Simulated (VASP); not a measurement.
# BN (Pm) in VASP: notebook

Runs on BN. Level: r2SCAN. Tasks: single point.

All numbers are computed with VASP 6.6.1; they aren't measurements. Logs are shortened: lines on timing, memory, paths and dates and some standing lists are left out, and cuts for length are marked.

## (1) The cell of the first run

It takes space group Pm (No. 6, monoclinic). Conventional cell: a = 2.501 Å, b = 6.874 Å, c = 2.501 Å, α = 90.00°, β = 120.00°, γ = 90.00°. B (site symmetry m) has 3 N at 1.44 Å within 1.9 Å. B (site symmetry m) has 3 N at 1.23 to 1.61 Å within 1.7 Å. N (site symmetry m) has 3 B at 1.23 to 1.61 Å within 1.7 Å. Within 1.9 Å of N (site symmetry m) lie 3 B at 1.44 Å.

## (2) Single point, r2SCAN (atom 3 (N) moved +0.225 Å along Cartesian [1 -1 0])

POSCAR reads:

```
BN
1.0
    2.5009753125      0.0000000000      0.0000000000
   -1.2504876563      2.1659081548      0.0000000000
    0.0000000000      0.0000000000      6.8741616654
B N
2 2
Direct
    0.3333333333      0.6666666667      0.2500000000
    0.6666666667      0.3333333333      0.7500000000
    0.3602201083      0.5932106314      0.7500000000
    0.6666666667      0.3333333333      0.2500000000
```

INCAR.step1 reads:

```
SYSTEM = BN
ALGO = Normal ; EDIFF = 1E-4
ENCUT = 520 ; GGA = PE
ISMEAR = 0 ; LASPH = .True.
LCHARG = .False. ; LREAL = .False.
LWAVE = .True. ; NBANDS = 16
NELM = 100 ; PREC = Accurate
SIGMA = 0.05
```

INCAR.step2 reads:

```
SYSTEM = BN
ALGO = Normal ; EDIFF = 1E-7
ENCUT = 520 ; ISIF = 2
ISMEAR = 0 ; ISTART = 1
LASPH = .True. ; LCHARG = .False.
LMIXTAU = .True. ; LREAL = .False.
LWAVE = .False. ; METAGGA = R2SCAN
NBANDS = 16 ; NELM = 100
PREC = Accurate ; SIGMA = 0.05
```

KPOINTS reads:

```
k-points
0
Gamma
  12 12 4
  0 0 0
```

Potentials or basis: VASP PAW PBE potentials, release 64 (B, N).

Run with:

```console
> cat potpaw_PBE.64/B/POTCAR potpaw_PBE.64/N/POTCAR > POTCAR
> cp INCAR.step1 INCAR
> mpirun -np 1 vasp_std > vasp.out
> cp INCAR.step2 INCAR
> mpirun -np 1 vasp_std > vasp.out
```

OUTCAR:

```text
SYSTEM = BN
   EDIFF = 1E-7
   ENCUT = 520
   ISIF = 2
   ISMEAR = 0
   ISTART = 1
   LASPH = .True.
   LREAL = .False.
   METAGGA = R2SCAN
   NELM = 100
   PREC = Accurate

 ion  position               nearest neighbor table
   1  0.333  0.667  0.250-   4 1.44   4 1.44   4 1.44
   2  0.667  0.333  0.750-   3 1.23   3 1.52   3 1.61
   3  0.360  0.593  0.750-   2 1.23   2 1.52   2 1.61
   4  0.667  0.333  0.250-   1 1.44   1 1.44   1 1.44

  LATTYP: Found a hexagonal cell.
 ALAT       =     2.5009753125
 C/A-ratio  =     2.7485923716

  Lattice vectors:

 A1 = (   2.5009753125,   0.0000000000,   0.0000000000)
 A2 = (  -1.2504876563,   2.1659081548,   0.0000000000)
 A3 = (   0.0000000000,   0.0000000000,   6.8741616654)

Analysis of symmetry for initial positions (statically):
=====================================================================
 Subroutine PRICEL returns:
 Original cell was already a primitive cell.

 Routine SETGRP: Setting up the symmetry group for a
 hexagonal supercell.

 Subroutine GETGRP returns: Found  2 space group operations
 (whereof  1 operations were pure point group operations)
 out of a pool of 24 trial point group operations.

The static configuration has the point symmetry C_1 .
 The point group associated with its full space group is C_1h.

Analysis of symmetry for dynamics (positions and initial velocities):
=====================================================================
 Subroutine PRICEL returns:
 Original cell was already a primitive cell.

 Routine SETGRP: Setting up the symmetry group for a
 hexagonal supercell.

 Subroutine GETGRP returns: Found  2 space group operations
 (whereof  1 operations were pure point group operations)
 out of a pool of 24 trial point group operations.

The dynamic configuration has the point symmetry C_1 .
 The point group associated with its full space group is C_1h.

 Subroutine INISYM returns: Found  2 space group operations
 (whereof  1 operations are pure point group operations),
 and found     1 'primitive' translations

----------------------------------------------------------------------------------------

                                     Primitive cell

  volume of cell :      37.2365

  direct lattice vectors                    reciprocal lattice vectors
     2.500975313  0.000000000  0.000000000     0.399844011  0.230850047  0.000000000
    -1.250487656  2.165908155  0.000000000     0.000000000  0.461700095  0.000000000
     0.000000000  0.000000000  6.874161665     0.000000000  0.000000000  0.145472284

  length of vectors
     2.500975313  2.500975312  6.874161665     0.461700095  0.461700095  0.145472284

  position of ions in fractional coordinates (direct lattice)
     0.333333333  0.666666667  0.250000000
     0.666666667  0.333333333  0.750000000
     0.360220108  0.593210631  0.750000000
     0.666666667  0.333333333  0.250000000

  ion indices of the primitive-cell ions
   primitive index   ion index
                 1           1
                 2           2
                 3           3
                 4           4

----------------------------------------------------------------------------------------

 KPOINTS: k-points

Automatic generation of k-mesh.
 Grid dimensions read from file:
 generate k-points for:   12   12    4

 Generating k-lattice:

  Cartesian coordinates                     Fractional coordinates (reciprocal lattice)
     0.033320334  0.019237504  0.000000000     0.083333333  0.000000000  0.000000000
     0.000000000  0.038475008  0.000000000     0.000000000  0.083333333  0.000000000
     0.000000000  0.000000000  0.036368071     0.000000000  0.000000000  0.250000000

  Length of vectors
     0.038475008  0.038475008  0.036368071

  Shift w.r.t. Gamma in fractional coordinates (k-lattice)
     0.000000000  0.000000000  0.000000000

 Subroutine IBZKPT returns following result:
 ===========================================

 Found    222 irreducible k-points:

 Following reciprocal coordinates:
            Coordinates               Weight
  0.000000  0.000000  0.000000      1.000000
  0.083333  0.000000  0.000000      2.000000
  0.000000  0.083333  0.000000      2.000000
 -0.083333  0.083333  0.000000      2.000000
  0.166667  0.000000  0.000000      2.000000
  0.000000  0.166667  0.000000      2.000000
[... 16 lines left out ...]
  0.166667  0.083333  0.000000      2.000000
 -0.083333  0.250000  0.000000      2.000000
 [... further k-points ...]
   k-points           NKPTS =    222   k-points in BZ     NKDIM =    222   number of bands    NBANDS=     16
   number of dos      NEDOS =    301   number of ions     NIONS =      4
   total plane-waves  NPLWV =  21600
   dimension x,y,z NGX =    20 NGY =   20 NGZ =   54
   dimension x,y,z NGXF=    40 NGYF=   40 NGZF=  108
   ions per type =               2   2
   NGX,Y,Z   is equivalent  to a cutoff of  13.29, 13.29, 13.06 a.u.
   NGXF,Y,Z  is equivalent  to a cutoff of  26.59, 26.59, 26.12 a.u.
 SYSTEM =  BN
   PREC   = accura    normal or accurate (medium, high low for compatibility)
   ISTART =      1    job   : 0-new  1-cont  2-samecut
   ICHARG =      0    charge: 1-file 2-atom 10-const
   ISPIN  =      1    spin polarized calculation?
   LNONCOLLINEAR =      F non collinear calculations
   LSORBIT =      F    spin-orbit coupling
   LASPH  =      T    aspherical Exc in radial PAW
   ENCUT  =  520.0 eV  38.22 Ry    6.18 a.u.   4.65  4.65 12.78*2*pi/ulx,y,z
   NELM   =    100;   NELMIN=  2; NELMDL=  0     # of ELM steps
   EDIFF  = 0.1E-06   stopping-criterion for ELM
   LREAL  =      F    real-space projection
   EDIFFG = 0.1E-05   stopping-criterion for IOM
   NSW    =      0    number of steps for IOM
   IBRION =     -1    ionic relax: 0-MD 1-quasi-New 2-CG
   NFREE  =      0    steps in history (QN), initial steepest desc. (CG)
   ISIF   =      2    stress and relaxation
   ISYM   =      2    0-nonsym 1-usesym 2-fastsym
   POTIM  = 0.5000    time-step for ionic-motion
   TEBEG  =    0.0;   TEEND  =   0.0 temperature during run
   PSTRESS=    0.0 pullay stress
   NELECT =      16.0000    total number of electrons
   NUPDOWN=      -1.0000    fix difference up-down
   EMIN   =  10.00;   EMAX   =-10.00  energy-range for DOS
   EFERMI =   0.00;   METHOD = LEGACY
   ISMEAR =     0;   SIGMA  =   0.05  broadening in eV -4-tet -1-fermi 0-gaus
   EFERMI_NEDOS =   21; number of points for ismear=-14 and -15
   IALGO  =     38    algorithm
   IMIX   =      4    mixing-type and parameters
     AMIX     =   0.40;   BMIX     =  1.00
     AMIX_MAG =   1.60;   BMIX_MAG =  1.00
  volume/ion in A,a.u.               =       9.31        62.82
  Fermi-wavevector in a.u.,A,eV,Ry     =   1.235355  2.334482 20.763877  1.526102
  Thomas-Fermi vector in A             =   2.370008
   LORBIT       =      0    0 simple, 1 ext, 2 COOP (PROOUT), +10 PAW based schemes
   METAGGA = R2SCAN    functional components
   LHFCALC =     F    Hartree Fock is set to
   AEXX    =    0.0000 exact exchange contribution
   IVDW    =     0    specifies the selected vdW correction
   LEPSILON=     F    determine dielectric tensor
   LRPA    =     F    only Hartree local field effects (RPA)
 non-spin polarized calculation
 Gauss-broadening in eV      SIGMA  =   0.05
  energy-cutoff  :      520.00
  volume of cell :       37.24
 maximum number of plane-waves:      1034
   NGX =  9   NGY =  9   NGZ = 25

 number of electron      16.0000000 magnetization

 Free energy of the ion-electron system (eV)
  ---------------------------------------------------
  ext. energy  EPLUGINS =         0.00000000
  ---------------------------------------------------
  free energy    TOTEN  =       -37.31499695 eV

  energy without entropy =      -37.31499695  energy(sigma->0) =      -37.31499695

 E-fermi :   3.1802     XC(G=0): -10.4910

 val. band max:        2.8473550986   @ k =   0.0000   0.0000   0.2500
 cond. band min:       6.0208511250   @ k =   0.5000   0.5000   0.5000
 fundamental gap:      3.1734960263
 Fermi energy:         3.1801815064

 k-point     1 :       0.0000    0.0000    0.0000
  band No.  band energies     occupation
      1     -17.0773      2.00000
      2     -16.8570      2.00000
      3      -4.5722      2.00000
      4      -2.7506      2.00000
      5      -2.0527      2.00000
      6       0.3587      2.00000
[... 8 lines left out ...]
     15      16.2222      0.00000
     16      16.6362      0.00000

 k-point     2 :       0.0833    0.0000    0.0000
  band No.  band energies     occupation
      1     -16.9381      2.00000
      2     -16.7217      2.00000
      3      -4.3808      2.00000
      4      -2.5765      2.00000
      5      -2.3388      2.00000
      6      -0.2312      2.00000
[... 8 lines left out ...]
     15      15.6849      0.00000
     16      17.1449      0.00000

 k-point     3 :       0.0000    0.0833    0.0000
  band No.  band energies     occupation
      1     -16.9355      2.00000
      2     -16.7185      2.00000
      3      -4.3838      2.00000
      4      -2.5802      2.00000
      5      -2.2662      2.00000
      6      -0.2315      2.00000
[... 8 lines left out ...]
     15      15.7290      0.00000
     16      17.1313      0.00000

 k-point     4 :      -0.0833    0.0833    0.0000
  band No.  band energies     occupation
      1     -16.9428      2.00000
      2     -16.7273      2.00000
      3      -4.3749      2.00000
      4      -2.5695      2.00000
      5      -2.4100      2.00000
      6      -0.2306      2.00000
[... 8 lines left out ...]
     15      15.6034      0.00000
     16      16.8117      0.00000
[... 324 lines left out ...]
 k-point    22 :      -0.1667    0.0833    0.0000
  band No.  band energies     occupation
      1     -16.6768      2.00000
      2     -16.4684      2.00000
      3      -3.9871      2.00000
      4      -3.0228      2.00000
      5      -2.2163      2.00000
      6      -1.1987      2.00000
[... 8 lines left out ...]
     15      15.7854      0.00000
     16      17.5694      0.00000

 k-point    23 :       0.1667    0.0833    0.0000
  band No.  band energies     occupation
      1     -16.1182      2.00000
      2     -15.9226      2.00000
      3      -3.6846      2.00000
      4      -3.2851      2.00000
      5      -2.7660      2.00000
      6      -1.5967      2.00000
[... 8 lines left out ...]
     15      17.6410      0.00000
     16      17.7683      0.00000

 k-point    24 :      -0.0833    0.2500    0.0000
  band No.  band energies     occupation
      1     -16.1322      2.00000
      2     -15.9382      2.00000
      3      -3.6167      2.00000
      4      -3.2650      2.00000
      5      -2.7656      2.00000
      6      -1.5770      2.00000
[... 8 lines left out ...]
     15      17.2747      0.00000
     16      17.6986      0.00000

 [... further k-points ...]
[... 5 lines left out ...]
  --------------------------------------------------------------------------------------
  -------------------------------------------------------------------------------------
  Total        6.8637039      1.3557491     -0.0469835     -3.6300009      0.0000000      0.0000000
  in kB      295.3248143     58.3338614     -2.0215587   -156.1881683      0.0000000      0.0000000
  external PRESSURE =     117.2123724 kB  Pullay stress =       0.0000000 kB

 VOLUME and BASIS-vectors are now :
 -----------------------------------------------------------------------------
  energy-cutoff  :      520.00
  volume of cell :       37.24
      direct lattice vectors                 reciprocal lattice vectors
     2.500975313  0.000000000  0.000000000     0.399844011  0.230850047  0.000000000
    -1.250487656  2.165908155  0.000000000     0.000000000  0.461700095  0.000000000
     0.000000000  0.000000000  6.874161665     0.000000000  0.000000000  0.145472284

 POSITION                                       TOTAL-FORCE (eV/Angst)
 -----------------------------------------------------------------------------------
     -0.00000      1.44394      1.71854        -0.001283     -0.000876      0.000000
      1.25049      0.72197      5.15562        10.885034     -7.075658      0.000000
      0.15910      1.28484      5.15562       -10.905415      7.086408      0.000000
      1.25049      0.72197      1.71854         0.021663     -0.009875      0.000000
 -----------------------------------------------------------------------------------
    total drift:                               -0.000091      0.000142     -0.000000

  FREE ENERGIE OF THE ION-ELECTRON SYSTEM (eV)
  ---------------------------------------------------
  free  energy   TOTEN  =       -37.3149969533 eV

  energy  without entropy=      -37.3149969533  energy(sigma->0) =      -37.31499695
```

Wall time 3.8 min (1 thread of Intel Xeon 6975P-C (Granite Rapids), shared host); peak memory 0.24 GiB.

Results:

| Quantity | Value |
| --- | --- |
| Free energy | -37.3150 eV |
| Pressure | 11.7 GPa |
| Largest force | 13.006 eV/Å |
| Band gap on the k mesh | 3.17 eV (least direct gap 4.28 eV) |

Forces in eV/Å, atoms in the order of the input:
```
B    -0.001  -0.001   0.000
B    10.885  -7.076   0.000
N   -10.905   7.086   0.000
N     0.022  -0.010   0.000
```

Levels at points of the mesh, in eV from the valence-band top:
| k point | band 6 | band 7 | band 8 | band 9 | band 10 | band 11 |
| --- | --- | --- | --- | --- | --- | --- |
| (0.00, 0.00, 0.00) | -2.49 | -2.49 | 0.00 | 4.28 | 8.50 | 9.47 |
| (0.50, 0.00, 0.00) | -5.01 | -2.75 | -1.77 | 3.88 | 5.59 | 7.71 |
| (0.00, 0.50, 0.00) | -5.42 | -3.01 | -1.81 | 3.94 | 6.36 | 8.32 |
| (0.50, 0.50, 0.00) | -4.24 | -2.18 | -1.61 | 3.40 | 4.45 | 9.21 |
| (0.00, 0.00, 0.50) | -2.49 | -2.49 | 0.00 | 6.53 | 6.54 | 8.53 |
| (0.50, 0.00, 0.50) | -5.02 | -2.45 | -2.07 | 4.22 | 4.86 | 7.82 |
| (0.00, 0.50, 0.50) | -5.42 | -2.78 | -2.07 | 4.22 | 5.66 | 8.50 |
| (0.50, 0.50, 0.50) | -4.24 | -2.07 | -1.61 | 3.17 | 4.21 | 9.52 |

Caveat: the cell differs from its parent crystal (atom 3 (N) moved +0.225 Å along Cartesian [1 -1 0]); the stress differs along the axes, from -0 to 30 GPa; the PAW data sets were made with another functional, which shifts forces and pressure a little. A k mesh can miss the band edges.

## (3) Single point, r2SCAN (atom 3 (N) moved +0.394 Å along Cartesian [1 -1 0])

POSCAR: that of step 2 with these lines changed.

```diff
@@ -10,3 +10,3 @@
     0.6666666667      0.3333333333      0.7500000000
-    0.3602201083      0.5932106314      0.7500000000
+    0.3803911644      0.5381022814      0.7500000000
     0.6666666667      0.3333333333      0.2500000000
```

INCAR.step1 reads:

```
PREC = Accurate
ENCUT = 520
ISMEAR = 0
SIGMA = 0.05
LREAL = F
LASPH = T
NELM = 100
NBANDS = 16
GGA = PE
ALGO = Normal
EDIFF = 1E-4
LWAVE = T
LCHARG = F
```

INCAR.step2 reads:

```
PREC = Accurate
ENCUT = 520
EDIFF = 1E-6
ISMEAR = 0
SIGMA = 0.05
LREAL = F
LASPH = T
NELM = 100
ALGO = Normal
ISIF = 2
LWAVE = F
LCHARG = T
METAGGA = R2SCAN
LMIXTAU = T
LELF = T
LVHAR = T
NBANDS = 16
ISTART = 1
```

KPOINTS reads:

```
regular mesh
0
Gamma
  12 12 4
```

Potentials or basis: VASP PAW PBE potentials, release 64 (B, N).

Run with:

```console
> cat potpaw_PBE.64/B/POTCAR potpaw_PBE.64/N/POTCAR > POTCAR
> cp INCAR.step1 INCAR
> mpirun -np 1 vasp_std > vasp.out
> cp INCAR.step2 INCAR
> mpirun -np 1 vasp_std > vasp.out
```

OUTCAR:

```text
PREC = Accurate
   ENCUT = 520
   EDIFF = 1E-6
   ISMEAR = 0
   LREAL = F
   LASPH = T
   NELM = 100
   ISIF = 2
   METAGGA = R2SCAN
   ISTART = 1

 ion  position               nearest neighbor table
   1  0.333  0.667  0.250-   4 1.44   4 1.44   4 1.44
   2  0.667  0.333  0.750-   3 1.07   3 1.59   3 1.74
   3  0.380  0.538  0.750-   2 1.07   2 1.59   2 1.74
   4  0.667  0.333  0.250-   1 1.44   1 1.44   1 1.44

  LATTYP: Found a hexagonal cell.
 ALAT       =     2.5009753125
[... 654 lines left out ...]

  FORCE on cell =-STRESS in cart. coord.  units (eV):
  Direction    XX          YY          ZZ          XY          YZ          ZX
  --------------------------------------------------------------------------------------
  -------------------------------------------------------------------------------------
  Total       23.5647138      5.8195682     -0.0273373    -11.0932693      0.0000000      0.0000000
  in kB     1013.9197190    250.3987527     -1.1762449   -477.3104645      0.0000000      0.0000000
  external PRESSURE =     421.0474090 kB  Pullay stress =       0.0000000 kB

 VOLUME and BASIS-vectors are now :
 -----------------------------------------------------------------------------
  energy-cutoff  :      520.00
  volume of cell :       37.24
      direct lattice vectors                 reciprocal lattice vectors
     2.500975313  0.000000000  0.000000000     0.399844011  0.230850047  0.000000000
    -1.250487656  2.165908155  0.000000000     0.000000000  0.461700095  0.000000000
     0.000000000  0.000000000  6.874161665     0.000000000  0.000000000  0.145472284

 POSITION                                       TOTAL-FORCE (eV/Angst)
 -----------------------------------------------------------------------------------
     -0.00000      1.44394      1.71854        -0.005798      0.001016      0.000000
      1.25049      0.72197      5.15562        31.072428    -15.033004      0.000000
      0.27846      1.16548      5.15562       -31.107724     15.048462      0.000000
      1.25049      0.72197      1.71854         0.041094     -0.016474      0.000000
 -----------------------------------------------------------------------------------
    total drift:                                0.000197     -0.000192     -0.000000

  FREE ENERGIE OF THE ION-ELECTRON SYSTEM (eV)
  ---------------------------------------------------
  free  energy   TOTEN  =       -33.7069293577 eV

  energy  without entropy=      -33.7069293577  energy(sigma->0) =      -33.70692936
```

Run time: 3.5 min. Hardware: 1 thread of Intel Xeon 6975P-C (Granite Rapids), shared host; peak memory 0.23 GiB.

What came out:

| Item | Value |
| --- | --- |
| Free energy | -33.7069 eV |
| Pressure | 42.1 GPa |
| Largest force | 34.556 eV/Å |
| Band gap on the k mesh | 3.05 eV (least direct gap 3.78 eV) |

Forces in eV/Å, atoms in the order of the input:
```
B    -0.006   0.001   0.000
B    31.072 -15.033   0.000
N   -31.108  15.048   0.000
N     0.041  -0.016   0.000
```

Stress tensor (GPa, compression positive):
```
101.39 -47.73   0.00
-47.73  25.04   0.00
  0.00   0.00  -0.12
```

Caveat: the cell differs from its parent crystal (atom 3 (N) moved +0.394 Å along Cartesian [1 -1 0]); atoms lie so close that the PAW spheres overlap strongly, which falsifies energies and pressures; the stress differs along the axes, from -0 to 101 GPa; the PAW data sets were made with another functional, which shifts forces and pressure a little. A k mesh can miss the band edges.
